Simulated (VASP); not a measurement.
## CsSnI3: single point with PBEsol

CsSnI3:

```xyz
5
Lattice="6.1640 0.0000 0.0000 0.0000 6.1640 0.0000 0.0000 0.0000 6.1640" Properties=species:S:1:pos:R:3 pbc="T T T"
Cs    0.0000    0.0000    0.0000
Sn    3.0820    3.0820    3.0820
I     0.0000    3.0820    3.0820
I     3.0820    0.0000    3.0820
I     3.0820    3.0820    0.0000
```

```yaml
Program: VASP 6.6.1
Task: single point
Functional: PBEsol
Potentials_or_basis: VASP PAW PBE potentials, release 64 (Cs_sv, Sn_d, I)
Cutoff: 500 eV
k_mesh: 3 × 3 × 3
Occupations: gaussian, width 0.01 eV
Spin: no spin polarisation
```

```json
{
 "Pressure": "-0.6 GPa",
 "Band gap on the k mesh": "3.08 eV"
}
```

Levels at points of the mesh, in eV from the valence-band top:
```csv
k point,band 19,band 20,band 21,band 22,band 23,band 24,band 25,band 26
"(0.00, 0.00, 0.00)",-0.85,-0.68,-0.68,-0.68,3.59,4.52,4.52,4.86
```

Wall time 24 s on 1 thread of Intel(R) Xeon(R) Processor (Emerald Rapids) (shared host), peak memory 0.32 GiB.

Caveat: the PAW data sets were made with another functional, which shifts forces and pressure a little; spin-orbit coupling is left out, which moves the levels of the heavy elements; an odd mesh through Γ misses points on the zone boundary, where band edges can lie. PBEsol gaps usually lie below the measured ones, often by a third to a half.
